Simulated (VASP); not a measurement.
# K2Be3Pd (P-3m1) in VASP: a series of runs

Runs on K2Be3Pd. Level: PBE. Tasks: single point, relaxation of cell and atoms.

All numbers are computed with VASP 6.6.1; they aren't measurements. Logs are shortened: lines on timing, memory, paths and dates and some standing lists are left out, and cuts for length are marked.

### 1 The cell of the first run

Symmetry: P-3m1, No. 164, trigonal system. The conventional cell has a = 3.714 Å, b = 3.714 Å, c = 10.826 Å, α = 90.00°, β = 90.00°, γ = 120.00°. Within 4.1 Å of K (site symmetry 3m) lie 7 Be at 3.08 to 3.70 Å and 3 Pd at 3.22 Å and 6 K at 3.71 Å. Be (site symmetry -3m) has 6 Be at 2.15 Å within 2.8 Å. Be (site symmetry 3m) has 6 Be at 2.15 Å within 2.8 Å. Pd (site symmetry -3m) has 6 K at 3.22 Å and 6 Pd at 3.71 Å within 4.2 Å.

The cell was generated, and may not be a known phase.

### 2 Single point, PBE

INCAR

```
ALGO     = Normal         # electronic algorithm
EDIFF    = 1E-7           # SCF threshold, eV
ENCUT    = 520            # plane-wave cutoff, eV
GGA      = PE             # functional
ISIF     = 2              # what is computed and relaxed
ISMEAR   = 0              # smearing method
LASPH    = T              # aspherical terms in the spheres
LCHARG   = T              # write CHGCAR
LELF     = T              # ELF
LREAL    = F              # projectors in reciprocal space
LVHAR    = T            
LWAVE    = F              # write WAVECAR
NBANDS   = 26             # bands
NELM     = 100            # most SCF steps
PREC     = Accurate       # precision mode
SIGMA    = 0.1            # smearing width, eV
```

KPOINTS

```
k-points
0
Gamma
  6 6 4
```

POSCAR

```
K2Be3Pd
1.0
    3.7144373876      0.0000000024      0.0000000000
   -1.8572186959      3.2167971372      0.0000000000
    0.0000000000      0.0000000000     10.8260032233
K Be Pd
2 3 1
Direct
    0.3333333333      0.6666666667      0.2217289473
    0.6666666667      0.3333333333      0.7782710527
    0.0000000000      0.0000000000      0.5000000000
    0.6666666667      0.3333333333      0.4934446499
    0.3333333333      0.6666666667      0.5065553501
    0.0000000000      0.0000000000      0.0000000000
```

Potentials or basis: VASP PAW PBE potentials, release 64 (K_sv, Be, Pd).

Launch:

```sh
$ cat potpaw_PBE.64/K_sv/POTCAR potpaw_PBE.64/Be/POTCAR potpaw_PBE.64/Pd/POTCAR > POTCAR
$ mpirun -np 1 vasp_std > vasp.out
```

OUTCAR:

```text
EDIFF = 1E-7
   ENCUT = 520
   GGA = PE
   ISIF = 2
   ISMEAR = 0
   LASPH = T
   LREAL = F
   NELM = 100
   PREC = Accurate

 ion  position               nearest neighbor table
   1  0.333  0.667  0.222-   5 3.08   6 3.22   6 3.22   6 3.22
   2  0.667  0.333  0.778-   4 3.08   6 3.22   6 3.22   6 3.22
   3  0.000  0.000  0.500-   4 2.15   5 2.15   5 2.15   4 2.15   4 2.15   5 2.15
   4  0.667  0.333  0.493-   3 2.15   3 2.15   3 2.15   5 2.15   5 2.15   5 2.15   2 3.08
   5  0.333  0.667  0.507-   3 2.15   3 2.15   3 2.15   4 2.15   4 2.15   4 2.15   1 3.08
   6  0.000  0.000  0.000-   1 3.22   2 3.22   1 3.22   2 3.22   2 3.22   1 3.22

  LATTYP: Found a hexagonal cell.
 ALAT       =     3.7144373876
 C/A-ratio  =     2.9145741585

  Lattice vectors:

 A1 = (   3.7144373876,   0.0000000024,   0.0000000000)
 A2 = (  -1.8572186959,   3.2167971372,   0.0000000000)
 A3 = (   0.0000000000,   0.0000000000,  10.8260032233)

Analysis of symmetry for initial positions (statically):
=====================================================================
 Subroutine PRICEL returns:
 Original cell was already a primitive cell.

 Routine SETGRP: Setting up the symmetry group for a
 hexagonal supercell.

 Subroutine GETGRP returns: Found 12 space group operations
 (whereof 12 operations were pure point group operations)
 out of a pool of 24 trial point group operations.

The static configuration has the point symmetry D_3d.

Analysis of symmetry for dynamics (positions and initial velocities):
=====================================================================
 Subroutine PRICEL returns:
 Original cell was already a primitive cell.

 Routine SETGRP: Setting up the symmetry group for a
 hexagonal supercell.

 Subroutine GETGRP returns: Found 12 space group operations
 (whereof 12 operations were pure point group operations)
 out of a pool of 24 trial point group operations.

The dynamic configuration has the point symmetry D_3d.

 Subroutine INISYM returns: Found 12 space group operations
 (whereof 12 operations are pure point group operations),
 and found     1 'primitive' translations

----------------------------------------------------------------------------------------

                                     Primitive cell

[... 96 lines left out ...]
   NELM   =    100;   NELMIN=  2; NELMDL= -5     # of ELM steps
   EDIFF  = 0.1E-06   stopping-criterion for ELM
   LREAL  =      F    real-space projection
   EDIFFG = 0.1E-05   stopping-criterion for IOM
   NSW    =      0    number of steps for IOM
   IBRION =     -1    ionic relax: 0-MD 1-quasi-New 2-CG
   NFREE  =      0    steps in history (QN), initial steepest desc. (CG)
   ISIF   =      2    stress and relaxation
   ISYM   =      2    0-nonsym 1-usesym 2-fastsym
   POTIM  = 0.5000    time-step for ionic-motion
   TEBEG  =    0.0;   TEEND  =   0.0 temperature during run
   PSTRESS=    0.0 pullay stress
   NELECT =      34.0000    total number of electrons
   NUPDOWN=      -1.0000    fix difference up-down
   EMIN   =  10.00;   EMAX   =-10.00  energy-range for DOS
   EFERMI =   0.00;   METHOD = LEGACY
   ISMEAR =     0;   SIGMA  =   0.10  broadening in eV -4-tet -1-fermi 0-gaus
   EFERMI_NEDOS =   21; number of points for ismear=-14 and -15
   IALGO  =     38    algorithm
   IMIX   =      4    mixing-type and parameters
     AMIX     =   0.40;   BMIX     =  1.00
     AMIX_MAG =   1.60;   BMIX_MAG =  1.00
  volume/ion in A,a.u.               =      21.56       145.49
  Fermi-wavevector in a.u.,A,eV,Ry     =   1.048672  1.981702 14.962492  1.099712
  Thomas-Fermi vector in A             =   2.183603
   LORBIT       =      0    0 simple, 1 ext, 2 COOP (PROOUT), +10 PAW based schemes
   GGA     = PE    functional components
   LHFCALC =     F    Hartree Fock is set to
   AEXX    =    0.0000 exact exchange contribution
   IVDW    =     0    specifies the selected vdW correction
   LEPSILON=     F    determine dielectric tensor
   LRPA    =     F    only Hartree local field effects (RPA)
 non-spin polarized calculation
 Gauss-broadening in eV      SIGMA  =   0.10
  energy-cutoff  :      520.00
  volume of cell :      129.36
 maximum number of plane-waves:      3507
   NGX = 13   NGY = 13   NGZ = 41

 number of electron      34.0000001 magnetization

 Free energy of the ion-electron system (eV)
  ---------------------------------------------------
  ext. energy  EPLUGINS =         0.00000000
  ---------------------------------------------------
  free energy    TOTEN  =       -16.57947120 eV

  energy without entropy =      -16.55607346  energy(sigma->0) =      -16.56777233

 E-fermi :   2.3387     XC(G=0):  -8.4981

 val. band max:        2.3067207170   @ k =  -0.1667   0.5000   0.2500
 cond. band min:       2.3468288486   @ k =   0.3333   0.1667   0.2500
 fundamental gap:      0.0401081316
 Fermi energy:         2.3387337911

 k-point     1 :       0.0000    0.0000    0.0000
  band No.  band energies     occupation
      1     -28.8526      2.00000
      2     -28.8517      2.00000
      3     -12.3103      2.00000
      4     -12.2770      2.00000
      5     -12.2020      2.00000
      6     -12.2020      2.00000
[... 685 lines left out ...]
     25       7.1043      0.00000
     26       7.1543      0.00000

------------------------ aborting loop because EDIFF is reached ----------------------------------------

  FORCE on cell =-STRESS in cart. coord.  units (eV):
  Direction    XX          YY          ZZ          XY          YZ          ZX
  --------------------------------------------------------------------------------------
  -------------------------------------------------------------------------------------
  Total        0.0493194      0.0493194      0.0629057     -0.0000000      0.0000000      0.0000000
  in kB        0.6108626      0.6108626      0.7791402     -0.0000000      0.0000000      0.0000000
  external PRESSURE =       0.6669551 kB  Pullay stress =       0.0000000 kB

 VOLUME and BASIS-vectors are now :
 -----------------------------------------------------------------------------
  energy-cutoff  :      520.00
  volume of cell :      129.36
      direct lattice vectors                 reciprocal lattice vectors
     3.714437388  0.000000002  0.000000000     0.269219776  0.155434110  0.000000000
    -1.857218696  3.216797137  0.000000000    -0.000000000  0.310868220  0.000000000
     0.000000000  0.000000000 10.826003223     0.000000000  0.000000000  0.092370192

 POSITION                                       TOTAL-FORCE (eV/Angst)
 -----------------------------------------------------------------------------------
     -0.00000      2.14453      2.40044        -0.000000     -0.000000      0.006112
      1.85722      1.07227      8.42556         0.000000      0.000000     -0.006112
      0.00000      0.00000      5.41300         0.000000     -0.000000      0.000000
      1.85722      1.07227      5.34203         0.000000     -0.000000     -0.000086
     -0.00000      2.14453      5.48397         0.000000      0.000000      0.000086
      0.00000      0.00000      0.00000         0.000000     -0.000000      0.000000
 -----------------------------------------------------------------------------------
    total drift:                                0.000000     -0.000000      0.000000

  FREE ENERGIE OF THE ION-ELECTRON SYSTEM (eV)
  ---------------------------------------------------
  free  energy   TOTEN  =       -16.5794711961 eV

  energy  without entropy=      -16.5560734585  energy(sigma->0) =      -16.56777233
```

OSZICAR:

```text
N       E                     dE             d eps       ncg     rms          rms(c)
DAV:   1     0.196416234882E+03    0.19642E+03   -0.14757E+04  1248   0.114E+03
DAV:   2    -0.560709356562E+01   -0.20202E+03   -0.19068E+03  1426   0.302E+02
DAV:   3    -0.187968552088E+02   -0.13190E+02   -0.12963E+02  2006   0.633E+01
DAV:   4    -0.192788340549E+02   -0.48198E+00   -0.48022E+00  1782   0.106E+01
DAV:   5    -0.192946464285E+02   -0.15812E-01   -0.15811E-01  1820   0.130E+00    0.593E+00
DAV:   6    -0.171246762902E+02    0.21700E+01   -0.17049E+00  1526   0.520E+00    0.501E+00
DAV:   7    -0.165882476576E+02    0.53643E+00   -0.11728E+00  1594   0.367E+00    0.366E+00
DAV:   8    -0.165959508291E+02   -0.77032E-02   -0.25680E-01  1756   0.201E+00    0.134E+00
DAV:   9    -0.165796040250E+02    0.16347E-01   -0.59159E-02  1576   0.100E+00    0.457E-01
DAV:  10    -0.165794522169E+02    0.15181E-03   -0.15153E-02  1752   0.566E-01    0.181E-01
DAV:  11    -0.165794502488E+02    0.19681E-05   -0.10413E-03  1376   0.168E-01    0.563E-02
DAV:  12    -0.165794622936E+02   -0.12045E-04   -0.15770E-04  1872   0.639E-02    0.112E-02
DAV:  13    -0.165794693125E+02   -0.70189E-05   -0.24570E-05  1436   0.256E-02    0.513E-03
DAV:  14    -0.165794710139E+02   -0.17015E-05   -0.39310E-06  1594   0.104E-02    0.220E-03
DAV:  15    -0.165794712148E+02   -0.20091E-06   -0.58541E-07  1432   0.457E-03    0.922E-04
DAV:  16    -0.165794711961E+02    0.18747E-07   -0.74768E-08  1220   0.156E-03
   1 F= -.16579471E+02 E0= -.16567772E+02  d E =-.233977E-01
```

stdout:

```text
POSCAR found type information on POSCAR K BePd
 POSCAR found :  3 types and       6 ions
 scaLAPACK will be used
 LDA part: xc-table for (Slater+PW92), standard interpolation
 POSCAR, INCAR and KPOINTS ok, starting setup
 FFT: planning ... GRIDC
 FFT: planning ... GRID_SOFT
 FFT: planning ... GRID
 WAVECAR not read
 entering main loop
```

Run time: 3.2 min. Hardware: 1 thread of Intel Xeon 8259CL, shared host; peak memory 0.25 GiB.

What came out:

- Free energy: -16.5795 eV
- Pressure: 0.1 GPa
- Largest force: 0.006 eV/Å
- Band gap on the k mesh: zero (bands 17 and 18 overlap by 2.39 eV)

Forces on the atoms (eV/Å):
```
K    0.000  0.000  0.006
K    0.000  0.000 -0.006
Be   0.000  0.000  0.000
Be   0.000  0.000  0.000
Be   0.000  0.000  0.000
Pd   0.000  0.000  0.000
```

### 3 Single point, PBE

INCAR

```
PREC = Accurate
ENCUT = 520
EDIFF = 1E-6
ISMEAR = 0
SIGMA = 0.1
LREAL = False
LASPH = True
NELM = 100
ALGO = Fast
ISIF = 2
LWAVE = False
LCHARG = False
GGA = PE
NBANDS = 26
```

KPOINTS

```
regular mesh
0
Gamma
  12 12 4
```

POSCAR

```
K2Be3Pd
1.0
    3.7189849063      0.0000000000      0.0000000000
   -1.8594924531      3.2207354051      0.0000000000
    0.0000000000      0.0000000000     10.8145663920
K Be Pd
2 3 1
Direct
    0.3333333333      0.6666666667      0.2190155749
    0.6666666667      0.3333333333      0.7809844251
    0.0000000000      0.0000000000      0.5000000000
    0.6666666667      0.3333333333      0.4942643296
    0.3333333333      0.6666666667      0.5057356704
    0.0000000000      0.0000000000      0.0000000000
```

Potentials or basis: VASP PAW PBE potentials, release 64 (K_sv, Be, Pd).

Launch:

```sh
$ cat potpaw_PBE.64/K_sv/POTCAR potpaw_PBE.64/Be/POTCAR potpaw_PBE.64/Pd/POTCAR > POTCAR
$ mpirun -np 1 vasp_std > vasp.out
```

OUTCAR:

```text
PREC = Accurate
   ENCUT = 520
   EDIFF = 1E-6
   ISMEAR = 0
   LREAL = False
   LASPH = True
   NELM = 100
   ISIF = 2
   GGA = PE

 ion  position               nearest neighbor table
   1  0.333  0.667  0.219-   6 3.20   6 3.20   6 3.20
   2  0.667  0.333  0.781-   6 3.20   6 3.20   6 3.20
   3  0.000  0.000  0.500-   4 2.15   5 2.15   5 2.15   4 2.15   4 2.15   5 2.15
   4  0.667  0.333  0.494-   3 2.15   3 2.15   3 2.15   5 2.15   5 2.15   5 2.15
   5  0.333  0.667  0.506-   3 2.15   3 2.15   3 2.15   4 2.15   4 2.15   4 2.15
   6  0.000  0.000  0.000-   1 3.20   2 3.20   1 3.20   2 3.20   2 3.20   1 3.20

[... 903 lines left out ...]
  -------------------------------------------------------------------------------------
  Total        0.0491931      0.0491931      0.0608232      0.0000000      0.0000000     -0.0000000
  in kB        0.6084522      0.6084522      0.7522999      0.0000000      0.0000000     -0.0000000
  external PRESSURE =       0.6564015 kB  Pullay stress =       0.0000000 kB

 VOLUME and BASIS-vectors are now :
 -----------------------------------------------------------------------------
  energy-cutoff  :      520.00
  volume of cell :      129.54
      direct lattice vectors                 reciprocal lattice vectors
     3.718984906  0.000000000  0.000000000     0.268890578  0.155244047  0.000000000
    -1.859492453  3.220735405  0.000000000     0.000000000  0.310488095  0.000000000
     0.000000000  0.000000000 10.814566392     0.000000000  0.000000000  0.092467877

 POSITION                                       TOTAL-FORCE (eV/Angst)
 -----------------------------------------------------------------------------------
     -0.00000      2.14716      2.36856         0.000000      0.000000      0.003043
      1.85949      1.07358      8.44601         0.000000      0.000000     -0.003043
      0.00000      0.00000      5.40728        -0.000000      0.000000      0.000000
      1.85949      1.07358      5.34525        -0.000000      0.000000     -0.005150
     -0.00000      2.14716      5.46931        -0.000000      0.000000      0.005150
      0.00000      0.00000      0.00000        -0.000000      0.000000      0.000000
 -----------------------------------------------------------------------------------
    total drift:                                0.000000      0.000000      0.000000

  FREE ENERGIE OF THE ION-ELECTRON SYSTEM (eV)
  ---------------------------------------------------
  free  energy   TOTEN  =       -16.6094066735 eV

  energy  without entropy=      -16.5964705119  energy(sigma->0) =      -16.60293859
```

stdout:

```text
POSCAR found type information on POSCAR K BePd
 POSCAR found :  3 types and       6 ions
 scaLAPACK will be used
 LDA part: xc-table for (Slater+PW92), standard interpolation
 POSCAR, INCAR and KPOINTS ok, starting setup
 FFT: planning ... GRIDC
 FFT: planning ... GRID_SOFT
 FFT: planning ... GRID
 WAVECAR not read
 entering main loop
WARNING in EDDRMM: call to ZHEGV failed, returncode =   6  3     15
WARNING in EDDRMM: call to ZHEGV failed, returncode =   8  4     12
WARNING in EDDRMM: call to ZHEGV failed, returncode =   8  4     11
WARNING in EDDRMM: call to ZHEGV failed, returncode =   6  3     14
WARNING in EDDRMM: call to ZHEGV failed, returncode =   6  3     13
WARNING in EDDRMM: call to ZHEGV failed, returncode =   6  3     10
WARNING in EDDRMM: call to ZHEGV failed, returncode =   6  3     16
WARNING in EDDRMM: call to ZHEGV failed, returncode =   6  3     19
WARNING in EDDRMM: call to ZHEGV failed, returncode =   8  4     24
```

Wall time 12 min (1 thread of Intel Xeon 8259CL, shared host); peak memory 0.37 GiB.

What came out:

- Free energy: -16.6094 eV
- Pressure: 0.1 GPa
- Largest force: 0.005 eV/Å
- Band gap on the k mesh: zero (bands 17 and 18 overlap by 2.34 eV)

Forces on the atoms (eV/Å):
```
K    0.000  0.000  0.003
K    0.000  0.000 -0.003
Be   0.000  0.000  0.000
Be   0.000  0.000 -0.005
Be   0.000  0.000  0.005
Pd   0.000  0.000  0.000
```

[end of part 1 of 2]

The gap in the log of VASP goes by the Fermi energy; the results here count the filled bands.